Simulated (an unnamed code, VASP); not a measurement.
One calculation of Sc, two programs

```
Sc
1.0
     3.22691    0.00000    0.00000
    -1.61345    2.79458    0.00000
     0.00000    0.00000    5.00943
Sc
2
Direct
  0.33333 0.66667 0.25000
  0.66667 0.33333 0.75000
```

Alike in both runs: task single point; functional LDA; k mesh 4 × 4 × 2; occupations fermi-dirac, width 0.1 eV; no spin polarisation.

|  | VASP | unnamed code |
| --- | --- | --- |
| version | VASP 6.6.1 | unnamed code |
| potentials or method | VASP PAW LDA potentials, release 64 (Sc_sv), cutoff 500 eV | plane waves (420 eV) with PAW, scalar-relativistic |
| valence electrons in the cell | 22 | 22 |

VASP gave:

```
pressure (GPa)                                                : 0.9
traceless stress, the component that is largest in VASP (GPa) : 1.09
```

**Question.** Estimate the unnamed code's values.

**Answer.** Pressure (GPa): 0.7; traceless stress, the component that is largest in VASP (GPa): 1.09.

LDA's correlation is that of Perdew and Zunger in VASP and of Perdew and Wang (1992) in the unnamed code.

The k mesh is coarse, so the values compare programs but aren't converged.

Time and hardware:

- unnamed code: 0.29 s of wall time on 2 threads of an Arm Neoverse V2, started by `dft run input.yaml --threads 2 --pin off --max-ram 5120MiB --backend cpu --events-out ev --progress --plain --runs-dir out`.

Each run was timed once on a host shared with other jobs, which can slow it. A run may also have computed things that aren't shown. The unnamed code was a development build. These times show the scale of the cost.
